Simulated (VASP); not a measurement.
Write the native input for VASP 6.6.1 that does the following.

```yaml
Task: single point
Functional: PBE
Potentials_or_basis: VASP PAW PBE potentials, release 64 (Ta_pv, Sn_d, O)
Cutoff: 600 eV
k_mesh: 6 × 6 × 4
Occupations: gaussian, width 0.2 eV
Spin: no spin polarisation
Dipole_correction: no
Further_INCAR_settings: ALGO = Normal; EDIFF = 1e-06; NBANDS = 22
```

The structure of TaSnO lies in POSCAR:

```
TaSnO
1.0
    3.9662225235      0.0000000000      0.0000000000
    0.0000000000      3.9662225235      0.0000000000
    0.0000000000      0.0000000000      4.1975808048
Ta Sn O
1 1 1
Direct
    0.0000000000      0.0000000000      0.5000000000
    0.5000000000      0.5000000000      0.5000000000
    0.5000000000      0.5000000000      0.0000000000
```

The cell was generated, and may not be a known phase.

These files were run (other wordings do the same):

INCAR

```
  ALGO = Normal
  EDIFF = 1E-6
  ENCUT = 600
  GGA = PE
  GGA_COMPAT = False
  ISIF = 2
  ISMEAR = 0
  LASPH = True
  LCHARG = False
  LREAL = False
  LWAVE = False
  NBANDS = 22
  NELM = 120
  PREC = Accurate
  SIGMA = 0.2
```

KPOINTS

```
k-points
0
Gamma
  6 6 4
```

Potentials or basis: VASP PAW PBE potentials, release 64 (Ta_pv, Sn_d, O).

Run with:

```bash
$ cat potpaw_PBE.64/Ta_pv/POTCAR potpaw_PBE.64/Sn_d/POTCAR potpaw_PBE.64/O/POTCAR > POTCAR
$ mpirun -np 1 vasp_std > vasp.out
```

Results of the run:

| Item | Value |
| --- | --- |
| Pressure | 0.0 GPa |
| Band gap on the k mesh | zero (an odd number of electrons rules out a gap without spin polarisation) |

Caveat: the k points lie up to 0.37 Å⁻¹ apart, too coarse for converged energies and pressures of a metal; spin-orbit coupling is left out, which moves the levels of the heavy elements.

It took 38 s on 1 thread of Intel(R) Xeon(R) Processor (Emerald Rapids) (shared host), peak memory 0.22 GiB.
